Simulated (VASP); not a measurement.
# K2TiF6: single point with LDA

Crystal: K2TiF6.

```
CELL_PARAMETERS angstrom
5.43985 0.00000 0.00000
-2.71993 4.71105 0.00000
0.00000 0.00000 4.33748
ATOMIC_POSITIONS crystal
K 0.33333 0.66667 0.71158
K 0.66667 0.33333 0.28842
Ti 0.00000 0.00000 0.00000
F 0.16333 0.83667 0.23590
F 0.16333 0.32666 0.23590
F 0.67334 0.83667 0.23590
F 0.83667 0.16333 0.76410
F 0.32666 0.16333 0.76410
F 0.83667 0.67334 0.76410
```

| Item | Value |
| --- | --- |
| Program | VASP 6.6.1 |
| Task | single point |
| Functional | LDA |
| Potentials or basis | VASP PAW LDA potentials, release 64 (K_sv, Ti_sv, F_h) |
| Cutoff | 1350 eV |
| k mesh | 6 × 6 × 6 |
| Occupations | gaussian, width 0.02 eV |
| Spin | no spin polarisation |

- Pressure: 3.7 GPa
- Largest force: 0.111 eV/Å
- Band gap on the k mesh: 5.03 eV

Forces in eV/Å, atoms in the order of the input:
```
K    0.000  0.000  0.008
K    0.000  0.000 -0.008
Ti   0.000  0.000  0.000
F    0.079 -0.046  0.063
F    0.000  0.091  0.063
F   -0.079 -0.046  0.063
F   -0.079  0.046 -0.063
F    0.079  0.046 -0.063
F    0.000 -0.091 -0.063
```

Stress tensor (GPa, compression positive):
```
3.73 0.00 0.00
0.00 3.73 0.00
0.00 0.00 3.58
```

Levels at points of the mesh, in eV from the valence-band top:
| k point | band 34 | band 35 | band 36 | band 37 | band 38 | band 39 |
| --- | --- | --- | --- | --- | --- | --- |
| (0.00, 0.00, 0.00) | -0.19 | -0.12 | 0.00 | 5.03 | 5.10 | 5.10 |
| (0.50, 0.00, 0.00) | -0.40 | -0.15 | -0.14 | 5.08 | 5.20 | 5.30 |
| (0.00, 0.00, 0.50) | -0.29 | -0.09 | -0.09 | 5.10 | 5.10 | 5.13 |
| (0.50, 0.00, 0.50) | -0.44 | -0.22 | -0.09 | 5.07 | 5.21 | 5.28 |

Run time: 23 min on 1 thread of Intel(R) Xeon(R) Platinum 8488C (Sapphire Rapids), on a shared host, peak memory 0.81 GiB.

Caveat: the cell stands under pressure. A k mesh can miss the band edges.
